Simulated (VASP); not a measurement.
Runs of VASP 6.6.1 on SnO2. Symmetry: P4_2/mnm, No. 136, tetragonal system. The conventional cell has a = 4.761 Å, b = 4.761 Å, c = 3.200 Å, α = 90.00°, β = 90.00°, γ = 90.00°. Within 2.7 Å of Sn (site symmetry mmm) lie 6 O at 2.06 to 2.07 Å. Within 2.7 Å of O (site symmetry m2m) lie 3 Sn at 2.06 to 2.07 Å and 1 O at 2.61 Å. 

```csv
level,k mesh,cutoff (eV),gap on the mesh (eV),pressure (GPa),largest force (eV/Å)
PBE,8 × 8 × 12,600,1.09,8.2,0.05
PBE,4 × 4 × 6,600,1.09,8.2,0.05
PBE,6 × 6 × 8,600,1.09,8.2,0.05
PBE,6 × 6 × 10,600,1.09,8.2,0.05
r2SCAN,2 × 2 × 4,660,(a),0.7,-
```

Alike in all rows: task single point; potentials or basis VASP PAW PBE potentials, release 64 (Sn_d, O); no spin polarisation; cell as given; smearing gaussian 0.01 eV.

Question: Fill in the values left out.

Answer: (a) 1.79.

Caveats: some runs use coarse meshes; the structure was generated, so it needn't be the stable form of SnO2; spin-orbit coupling is left out, which moves the levels of the heavy elements; the cell stands under pressure (at least some runs); the PAW data sets were made with another functional, which shifts forces and pressure a little (at least some runs).

A k mesh can miss the band edges, and the runs leave out spin-orbit coupling on Sn.

Wall-clock times with 6 atoms in the input: r2SCAN single point, 1.7 min; PBE single point (4 runs), 50 s to 4.3 min each. They ran on one MPI rank of Intel Xeon 8259CL. Launch command: `mpirun -np 1 vasp_std > vasp.out`. Each time covers all that its run computed. The hosts were shared with other jobs, which can slow a run.
